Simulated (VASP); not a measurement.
Al2Pt, 6 atoms in the cell. Symmetry: P6/mmm, No. 191, hexagonal system. The conventional cell has a = 5.348 Å, b = 5.348 Å, c = 7.017 Å, α = 90.00°, β = 90.00°, γ = 120.00°. Within 3.0 Å of Al (site symmetry 6/mmm) lie 2 Pt at 2.23 Å and 6 Al at 2.67 Å. Within 3.5 Å of Al (site symmetry mmm) lie 6 Al at 2.67 Å and 4 Pt at 3.48 Å. Within 3.0 Å of Pt (site symmetry 6mm) lie 1 Al at 2.23 Å and 1 Pt at 2.55 Å. The cell was generated, and may not be a known phase.

| Item | Value |
| --- | --- |
| Program | VASP 6.6.1 |
| Task | single point |
| Functional | PBE |
| Potentials or basis | VASP PAW PBE potentials, release 64 (Al, Pt) |
| Cutoff | 500 eV |
| k mesh | 4 × 4 × 3 |
| Occupations | gaussian, width 0.2 eV |
| Spin | no spin polarisation |
| Dipole correction | no |
| Further INCAR settings | ALGO = Normal; EDIFF = 1e-06; NBANDS = 25 |

Potentials or basis: VASP PAW PBE potentials, release 64 (Al, Pt).

Command:

```console
$ cat potpaw_PBE.64/Al/POTCAR potpaw_PBE.64/Pt/POTCAR > POTCAR
$ mpirun -np 1 vasp_std > vasp.out
```

Hardware: 1 thread of AMD EPYC 9R45 96-Core Processor (Zen 5), with other jobs on the host.

**Question.** How long does it take, and how much memory?

**Answer.** It took 20 s on 1 thread of AMD EPYC 9R45 96-Core Processor (Zen 5), on a shared host, peak memory 0.25 GiB. Counts: scf iterations 16, k points 8.
